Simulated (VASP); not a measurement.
# Ti16Si32B (a cell with a defect) in VASP: further runs

Ti16Si32B (a cell with a defect) is run at these levels: PBE; tasks: single point.

Program: VASP 6.6.1. These are calculated values, not measurements. Logs are shortened: lines on timing, memory, paths and dates and some standing lists are left out, and cuts for length are marked.

## Step 1: The cell of the first run

The cell holds a defect, 49 atoms: a = 9.568 Å, b = 9.568 Å, c = 9.814 Å, α = 104.25°, β = 104.25°, γ = 119.67°.

## Step 2: Single point, PBE

Input file INCAR:

```
SYSTEM = Ti16Si32B
ALGO = Normal
EDIFF = 1E-6
ENCUT = 520
GGA = PE
ISIF = 2
ISMEAR = 1
LASPH = .True.
LCHARG = .False.
LREAL = Auto
LUSENCCL = .False.
LWAVE = .False.
NBANDS = 192
NELM = 100
PREC = Accurate
SIGMA = 0.1
```

Input file KPOINTS:

```
k-points
0
Gamma
  2 2 2
  0 0 0
```

Input file POSCAR:

```
Ti16Si32B
1.0
    4.8081252100      8.2721766700      0.0000000000
    4.8081252100     -8.2721766700      0.0000000000
   -4.8081252100      0.0000000000     -8.5559772500
Ti Si B
16 32 1
Direct
    0.2525265093      0.2530968549     -0.0030370581
    0.3771792983      0.1273756393      0.2498777098
    0.2495357612      0.2591105084      0.4972330893
    0.3765947454      0.1288088141      0.7506444690
    0.2521240165      0.7543701804      0.0008273748
    0.3723058791      0.6237733082      0.2537647000
    0.2502966536      0.7450445493      0.4972079607
    0.3789181746      0.6311398187      0.7552615921
    0.7469961141      0.2508626098     -0.0030488627
    0.8840096746      0.1370357829      0.2537070795
    0.7489682166      0.2529721609      0.5003583898
    0.8755070502      0.1277311931      0.7484233318
    0.7512596829      0.7534722807      0.0007586509
    0.8752846302      0.6295152178      0.2498735022
    0.7539410437      0.7543322346      0.5003074313
    0.8758232921      0.6280851112      0.7491539321
    0.4191608377      0.0847565919     -0.0005902306
    0.0844341251      0.4162060527     -0.0002515201
    0.0315597044      0.4682909475      0.2308339471
    0.2017516043      0.2695757118      0.2308381547
    0.4172779824      0.0847750500      0.5002924710
    0.0649913881      0.4191963474      0.5211803246
    0.0384170716      0.4589462913      0.7608535892
    0.2067658451      0.2979157358      0.7485820512
    0.4179396655      0.5856914019      0.0024339709
    0.0837481848      0.9197970600     -0.0009493948
    0.0423425898      0.9584002735      0.2501109970
    0.2103677147      0.7987296652      0.2501111138
    0.4586487758      0.6085916565      0.5210593565
    0.0855289980      0.9224753395      0.5002844064
    0.0468036197      0.9612435914      0.7503353284
    0.2094798740      0.7951271822      0.7497407733
    0.9178892683      0.0905579294     -0.0002888039
    0.5828686815      0.4216102784     -0.0005930357
    0.5446446706      0.4603368725      0.2487605960
    0.7067092663      0.2954470150      0.2488337612
    0.9184358153      0.0830532702      0.4995031982
    0.5821184243      0.4205556274      0.4986297737
    0.5428826316      0.4615823854      0.7497012688
    0.7060662267      0.2961331299      0.7503009665
    0.9179921266      0.5862882584     -0.0009225130
    0.5870187128      0.9237085722      0.0024785012
    0.5453840665      0.9595529288      0.2502157191
    0.7073883043      0.7976449598      0.2501485146
    0.9190574737      0.5851389526      0.4987115879
    0.5836556479      0.9234361086      0.4995549749
    0.5443549436      0.9576546271      0.7485874276
    0.7248852469      0.8089004980      0.7607405688
    0.1936890252      0.4460117309      0.3849702850
```

Potentials or basis: VASP PAW PBE potentials, release 64 (Ti_sv, Si, B).

Launch:

```console
> cat potpaw_PBE.64/Ti_sv/POTCAR potpaw_PBE.64/Si/POTCAR potpaw_PBE.64/B/POTCAR > POTCAR
> mpirun -np 1 vasp_std > vasp.out
```

OUTCAR:

```text
SYSTEM = Ti16Si32B
   EDIFF = 1E-6
   ENCUT = 520
   GGA = PE
   ISIF = 2
   ISMEAR = 1
   LASPH = .True.
   LREAL = Auto
   NELM = 100
   PREC = Accurate

 ion  position               nearest neighbor table
   1  0.253  0.253  0.997-  20 2.44  31 2.53  24 2.55  35 2.56  34 2.74  18 2.74  25 2.74  17 2.77
                            26 2.78  33 2.79
   2  0.377  0.127  0.250-  38 2.55  17 2.55  21 2.56  26 2.56  20 2.63  28 2.73  36 2.74  35 2.77
                            43 2.78  27 2.78
   3  0.250  0.259  0.497-  49 2.51  24 2.57  39 2.57  20 2.58  27 2.58  38 2.76  37 2.76  30 2.81
                            29 2.83  21 2.83  22 2.87
   4  0.377  0.129  0.751-  21 2.55  30 2.55  34 2.55  17 2.55  31 2.74  40 2.74  32 2.77  39 2.77
                            47 2.80  24 2.80
   5  0.252  0.754  0.001-  23 2.52  28 2.54  43 2.55  32 2.55  17 2.75  26 2.76  25 2.77  41 2.77
                            42 2.78  18 2.81
   6  0.372  0.624  0.254-  18 2.55  46 2.57  25 2.58  29 2.61  19 2.75  35 2.78  28 2.79  44 2.80
                            43 2.81  20 2.86
   7  0.250  0.745  0.497-  49 2.51  47 2.57  32 2.57  19 2.58  28 2.58  45 2.76  46 2.76  21 2.81
                            22 2.83  30 2.83  29 2.87
   8  0.379  0.631  0.755-  42 2.54  25 2.54  22 2.59  29 2.59  47 2.74  24 2.74  32 2.76  39 2.76
                            48 2.85  23 2.85
   9  0.747  0.251  0.997-  19 2.44  40 2.53  47 2.55  36 2.56  17 2.74  33 2.74  42 2.74  34 2.77
[... 64 lines left out ...]
                            18 2.78  34 2.79  19 2.98  23 3.10
  42  0.587  0.924  0.002-  43 2.53   8 2.54  47 2.55  10 2.58  17 2.72   9 2.74  33 2.76  13 2.77
                             5 2.78  25 2.81
  43  0.545  0.960  0.250-  46 2.52  42 2.53   5 2.55  11 2.56  44 2.68   2 2.78  28 2.79  36 2.80
                            10 2.80   6 2.81
  44  0.707  0.798  0.250-  37 2.52  25 2.53  13 2.55  15 2.56  43 2.68  14 2.78  27 2.79  35 2.80
                             6 2.80  10 2.81
  45  0.919  0.585  0.499-  36 2.54  32 2.55  14 2.55  16 2.56  22 2.60   7 2.76  15 2.77  11 2.77
                            30 2.80  38 2.80
  46  0.584  0.923  0.500-  43 2.52  47 2.53  12 2.54   6 2.57  21 2.71  29 2.72  11 2.74   7 2.76
                            37 2.78  15 2.81
  47  0.544  0.958  0.749-  46 2.53   9 2.55  42 2.55   7 2.57  48 2.73   8 2.74  12 2.75  32 2.79
                             4 2.80  40 2.81  29 3.09
  48  0.725  0.809  0.761-  29 2.39  33 2.45  13 2.52  15 2.59  12 2.70  31 2.72  47 2.73  16 2.75
                            39 2.84   8 2.85  26 3.10
  49  0.194  0.446  0.385-  22 2.01  29 2.01  19 2.02  20 2.02   7 2.51   3 2.51

  LATTYP: Found a face centered orthorhombic cell.
 ALAT       =     9.6162504200
 B/A-ratio  =     1.7204578310
 C/A-ratio  =     1.7794830368

  Lattice vectors:

 A1 = (   0.0000000000,  -8.2721766700,  -8.5559772500)
 A2 = (   4.8081252100,   0.0000000000,  -8.5559772500)
 A3 = (   4.8081252100,  -8.2721766700,   0.0000000000)

Analysis of symmetry for initial positions (statically):
=====================================================================
 Subroutine PRICEL returns:
 Original cell was already a primitive cell.

 Routine SETGRP: Setting up the symmetry group for a
 face centered orthorhombic supercell.

 Subroutine GETGRP returns: Found  1 space group operations
 (whereof  1 operations were pure point group operations)
 out of a pool of  8 trial point group operations.

The static configuration has the point symmetry C_1 .

Analysis of symmetry for dynamics (positions and initial velocities):
=====================================================================
 Subroutine PRICEL returns:
 Original cell was already a primitive cell.

 Routine SETGRP: Setting up the symmetry group for a
 face centered orthorhombic supercell.

 Subroutine GETGRP returns: Found  1 space group operations
 (whereof  1 operations were pure point group operations)
 out of a pool of  8 trial point group operations.

The dynamic configuration has the point symmetry C_1 .

 Subroutine INISYM returns: Found  1 space group operations
 (whereof  1 operations are pure point group operations),
 and found     1 'primitive' translations

----------------------------------------------------------------------------------------

                                     Primitive cell

  volume of cell :     680.6051

  direct lattice vectors                    reciprocal lattice vectors
     4.808125210  8.272176670  0.000000000     0.103990636  0.060443583 -0.058438678
[... 118 lines left out ...]

  Cartesian coordinates                     Fractional coordinates (reciprocal lattice)
     0.051995318  0.030221792 -0.029219339     0.500000000  0.000000000  0.000000000
     0.051995318 -0.030221792 -0.029219339     0.000000000  0.500000000  0.000000000
     0.000000000  0.000000000 -0.058438678     0.000000000  0.000000000  0.500000000

  Length of vectors
     0.066862842  0.066862842  0.058438678

  Shift w.r.t. Gamma in fractional coordinates (k-lattice)
     0.000000000  0.000000000  0.000000000

 Subroutine IBZKPT returns following result:
 ===========================================

 Found      8 irreducible k-points:

 Following reciprocal coordinates:
            Coordinates               Weight
  0.000000  0.000000  0.000000      1.000000
  0.500000  0.000000  0.000000      1.000000
  0.000000  0.500000  0.500000      1.000000
  0.000000  0.500000  0.000000      1.000000
  0.500000  0.000000  0.500000      1.000000
  0.500000  0.500000  0.000000      1.000000
  0.000000  0.000000  0.500000      1.000000
  0.500000  0.500000  0.500000      1.000000
   k-points           NKPTS =      8   k-points in BZ     NKDIM =      8   number of bands    NBANDS=    192
   number of dos      NEDOS =    301   number of ions     NIONS =     49
   total plane-waves  NPLWV = 414720
   dimension x,y,z NGX =    72 NGY =   72 NGZ =   80
   dimension x,y,z NGXF=   144 NGYF=  144 NGZF=  160
   ions per type =              16  32   1
   NGX,Y,Z   is equivalent  to a cutoff of  12.51, 12.51, 13.55 a.u.
   NGXF,Y,Z  is equivalent  to a cutoff of  25.02, 25.02, 27.10 a.u.
 SYSTEM =  Ti16Si32B
   PREC   = accura    normal or accurate (medium, high low for compatibility)
   ISTART =      0    job   : 0-new  1-cont  2-samecut
   ICHARG =      2    charge: 1-file 2-atom 10-const
   ISPIN  =      1    spin polarized calculation?
   LNONCOLLINEAR =      F non collinear calculations
   LSORBIT =      F    spin-orbit coupling
   LASPH  =      T    aspherical Exc in radial PAW
   ENCUT  =  520.0 eV  38.22 Ry    6.18 a.u.  17.79 17.79 18.25*2*pi/ulx,y,z
   NELM   =    100;   NELMIN=  2; NELMDL= -5     # of ELM steps
   EDIFF  = 0.1E-05   stopping-criterion for ELM
   LREAL  =      T    real-space projection
   EDIFFG = 0.1E-04   stopping-criterion for IOM
   NSW    =      0    number of steps for IOM
   IBRION =     -1    ionic relax: 0-MD 1-quasi-New 2-CG
   NFREE  =      0    steps in history (QN), initial steepest desc. (CG)
   ISIF   =      2    stress and relaxation
   ISYM   =      2    0-nonsym 1-usesym 2-fastsym
   POTIM  = 0.5000    time-step for ionic-motion
   TEBEG  =    0.0;   TEEND  =   0.0 temperature during run
   PSTRESS=    0.0 pullay stress
   NELECT =     323.0000    total number of electrons
   NUPDOWN=      -1.0000    fix difference up-down
   EMIN   =  10.00;   EMAX   =-10.00  energy-range for DOS
   EFERMI =   0.00;   METHOD = LEGACY
   ISMEAR =     1;   SIGMA  =   0.10  broadening in eV -4-tet -1-fermi 0-gaus
   EFERMI_NEDOS =   21; number of points for ismear=-14 and -15
   IALGO  =     38    algorithm
   IMIX   =      4    mixing-type and parameters
     AMIX     =   0.40;   BMIX     =  1.00
     AMIX_MAG =   1.60;   BMIX_MAG =  1.00
  volume/ion in A,a.u.               =      13.89        93.73
  Fermi-wavevector in a.u.,A,eV,Ry     =   1.276960  2.413104 22.186023  1.630627
  Thomas-Fermi vector in A             =   2.409587
   LORBIT       =      0    0 simple, 1 ext, 2 COOP (PROOUT), +10 PAW based schemes
   GGA     = PE    functional components
   LHFCALC =     F    Hartree Fock is set to
   AEXX    =    0.0000 exact exchange contribution
   IVDW    =     0    specifies the selected vdW correction
   LEPSILON=     F    determine dielectric tensor
   LRPA    =     F    only Hartree local field effects (RPA)
 non-spin polarized calculation
 Methfessel and Paxton  Order N= 1 SIGMA  =   0.10
  energy-cutoff  :      520.00
  volume of cell :      680.61
 maximum number of plane-waves:     18342
 NGX is ok and might be reduce to    72

 number of electron     323.0000000 magnetization

 Free energy of the ion-electron system (eV)
  ---------------------------------------------------
  ext. energy  EPLUGINS =         0.00000000
  ---------------------------------------------------
  free energy    TOTEN  =      -331.74470262 eV

  energy without entropy =     -331.76357840  energy(sigma->0) =     -331.75099454

 E-fermi :  10.3596     XC(G=0): -11.7190

 val. band max:       10.2885747723   @ k =   0.0000   0.0000   0.0000
 cond. band min:      10.3703528956   @ k =   0.0000   0.5000   0.0000
 fundamental gap:      0.0817781234
 Fermi energy:        10.3595879247

 k-point     1 :       0.0000    0.0000    0.0000
  band No.  band energies     occupation
      1     -46.2508      2.00000
      2     -46.2505      2.00000
      3     -46.2414      2.00000
      4     -46.2410      2.00000
      5     -46.1472      2.00000
      6     -46.1091      2.00000
[... 1397 lines left out ...]
    172      11.2285     -0.00000
    173      11.4215     -0.00000
 [bands above 173 left out]

------------------------ aborting loop because EDIFF is reached ----------------------------------------

  FORCE on cell =-STRESS in cart. coord.  units (eV):
  Direction    XX          YY          ZZ          XY          YZ          ZX
  --------------------------------------------------------------------------------------
  -------------------------------------------------------------------------------------
  Total        3.4287849      0.8279473      8.1166014      1.9416500      0.0096550      0.0124790
  in kB        8.0715259      1.9490282     19.1068729      4.5707381      0.0227282      0.0293762
  external PRESSURE =       9.7091423 kB  Pullay stress =       0.0000000 kB

 VOLUME and BASIS-vectors are now :
 -----------------------------------------------------------------------------
  energy-cutoff  :      520.00
  volume of cell :      680.61
      direct lattice vectors                 reciprocal lattice vectors
     4.808125210  8.272176670  0.000000000     0.103990636  0.060443583 -0.058438678
     4.808125210 -8.272176670  0.000000000     0.103990636 -0.060443583 -0.058438678
    -4.808125210  0.000000000 -8.555977250     0.000000000  0.000000000 -0.116877356

 POSITION                                       TOTAL-FORCE (eV/Angst)
 -----------------------------------------------------------------------------------
     -2.36242     -0.00472     -8.52999         0.001628      0.000826      0.002893
      1.22452      2.06642     -2.13795         0.000750      0.000921      0.001139
      0.05488     -0.07920     -4.25431         0.001455     -0.001703     -0.004748
     -1.17915      2.04973     -6.42250         0.001628     -0.001783      0.008316
      4.83537     -4.15467     -0.00708        -0.005080     -0.002465      0.006050
      3.56914     -2.08018     -2.17121        -0.003907      0.015432      0.002706
[... 41 lines left out ...]
      3.71690     -0.69499     -6.50888         0.000493     -0.001678      0.001227
      1.22478     -2.08726     -3.29380         0.001198      0.005596     -0.000445
 -----------------------------------------------------------------------------------
    total drift:                                0.001275     -0.034015     -0.014366

  FREE ENERGIE OF THE ION-ELECTRON SYSTEM (eV)
  ---------------------------------------------------
  free  energy   TOTEN  =      -331.7447026151 eV

  energy  without entropy=     -331.7635784020  energy(sigma->0) =     -331.75099454
```

Wall time 5.2 min (1 × NVIDIA H100 80GB with 1 thread of AMD EPYC 7R13 (Zen 3), shared host); peak memory 2 GiB.

What came out:

| Item | Value |
| --- | --- |
| Free energy | -331.7447 eV |
| Pressure | 1.0 GPa |
| Largest force | 0.016 eV/Å |
| Band gap on the k mesh | zero (an odd number of electrons rules out a gap without spin polarisation) |

Forces in eV/Å, atoms in the order of the input:
```
Ti   0.002  0.001  0.003
Ti   0.001  0.001  0.001
Ti   0.001 -0.002 -0.005
Ti   0.002 -0.002  0.008
Ti  -0.005 -0.002  0.006
Ti  -0.004  0.015  0.003
Ti  -0.004 -0.008 -0.004
Ti   0.009  0.006 -0.004
Ti  -0.009  0.004 -0.002
Ti  -0.009  0.004 -0.003
Ti  -0.002 -0.007 -0.003
Ti   0.000 -0.005 -0.004
Ti  -0.001 -0.004 -0.002
Ti   0.006 -0.011 -0.005
Ti   0.003  0.000 -0.007
Ti   0.005 -0.004 -0.003
Si   0.000 -0.001  0.000
Si  -0.003 -0.001  0.000
Si   0.005  0.011 -0.001
Si  -0.002 -0.002 -0.004
Si  -0.001  0.002  0.002
Si   0.008 -0.001  0.005
Si  -0.001  0.002  0.005
Si  -0.001  0.003  0.003
Si   0.002  0.001 -0.003
Si  -0.001 -0.002  0.000
Si   0.000 -0.003  0.001
Si  -0.001  0.003 -0.002
Si  -0.003 -0.006  0.004
Si   0.004  0.000 -0.001
Si   0.001  0.003  0.004
Si   0.000 -0.004  0.003
Si   0.001  0.002  0.000
Si   0.003 -0.005 -0.001
Si  -0.001 -0.003  0.000
Si   0.003  0.003  0.002
Si   0.001  0.003  0.000
Si  -0.002  0.001  0.001
Si  -0.004  0.000 -0.002
Si  -0.004  0.001  0.000
Si  -0.002 -0.002  0.001
Si   0.000 -0.001 -0.001
Si   0.001  0.004 -0.002
Si  -0.003 -0.002 -0.003
Si   0.003  0.008  0.005
Si  -0.002 -0.002  0.000
Si   0.003  0.001  0.004
Si   0.000 -0.002  0.001
B    0.001  0.006  0.000
```

Stress tensor (GPa, compression positive):
```
0.81 0.46 0.00
0.46 0.19 0.00
0.00 0.00 1.91
```

Levels at points of the mesh, in eV from the Fermi level:
| k point | band 159 | band 160 | band 161 | band 162 | band 163 | band 164 |
| --- | --- | --- | --- | --- | --- | --- |
| (0.00, 0.00, 0.00) | -0.15 | -0.11 | -0.07 | 0.15 | 0.52 | 0.56 |
| (0.50, 0.00, 0.00) | -0.52 | -0.46 | -0.13 | 0.06 | 0.11 | 0.15 |
| (0.00, 0.50, 0.50) | -0.51 | -0.49 | -0.12 | 0.01 | 0.10 | 0.16 |
| (0.00, 0.50, 0.00) | -0.51 | -0.49 | -0.12 | 0.01 | 0.10 | 0.16 |
| (0.50, 0.00, 0.50) | -0.52 | -0.46 | -0.13 | 0.06 | 0.11 | 0.15 |
| (0.50, 0.50, 0.00) | -0.38 | -0.33 | -0.32 | -0.31 | 0.26 | 0.47 |
| (0.00, 0.00, 0.50) | -0.30 | -0.25 | -0.18 | -0.18 | 0.35 | 0.41 |
| (0.50, 0.50, 0.50) | -0.34 | -0.31 | -0.13 | -0.12 | 0.21 | 0.21 |

Caveat: the k points lie up to 0.42 Å⁻¹ apart, too coarse for converged energies and pressures of a metal; an odd number of electrons without spin polarisation forces a metal; a magnetic or distorted state may lie lower.

(Part 1 of 2 ends here.)

The gap in the log of VASP goes by the Fermi energy; the results here count the filled bands.